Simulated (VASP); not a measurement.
Wanted: the native input for a VASP 6.6.1 run.

* Task: single point
* Functional: RPBE
* Potentials or basis: VASP PAW PBE potentials, release 64 (Na_pv)
* Cutoff: 500 eV
* k mesh: 8 × 8 × 8
* Occupations: fermi-dirac, width 0.1 eV
* Spin: no spin polarisation
* Dipole correction: no
* Further INCAR settings: ALGO = Normal; EDIFF = 1e-06; NBANDS = 14

The structure of Na lies in POSCAR:

```
Na
1.0
    0.0000000000      3.8838563201      3.8838563201
    3.8838563201      0.0000000000      3.8838563201
    3.8838563201      3.8838563201      0.0000000000
Na
2
Direct
    0.1250000000      0.1250000000      0.1250000000
    0.8750000000      0.8750000000      0.8750000000
```

This isn't the form of Na at room conditions, which is bcc.

These files were run (other wordings do the same):

INCAR

```
SYSTEM = Na
ALGO = Normal
EDIFF = 1E-6
ENCUT = 500
GGA = RP
GGA_COMPAT = .FALSE.
ISIF = 2
ISMEAR = -1
LASPH = .TRUE.
LCHARG = .TRUE.
LELF = .TRUE.
LREAL = .FALSE.
LVHAR = .TRUE.
LWAVE = .FALSE.
NBANDS = 14
NELM = 120
PREC = Accurate
SIGMA = 0.1
```

KPOINTS

```
k-points
0
G
  8 8 8
  0 0 0
```

Potentials or basis: VASP PAW PBE potentials, release 64 (Na_pv).

Run with:

```bash
$ cat potpaw_PBE.64/Na_pv/POTCAR > POTCAR
$ mpirun -np 1 vasp_std > vasp.out
```

Results of the run:

The pressure is 0.0 GPa and the band gap on the k mesh is zero (bands 7 and 8 overlap by 0.66 eV).

Caveat: the PAW data sets were made with another functional, which shifts forces and pressure a little.

Run time: 33 s on 1 thread of Intel(R) Xeon(R) Processor (Emerald Rapids) (shared host), peak memory 0.23 GiB.
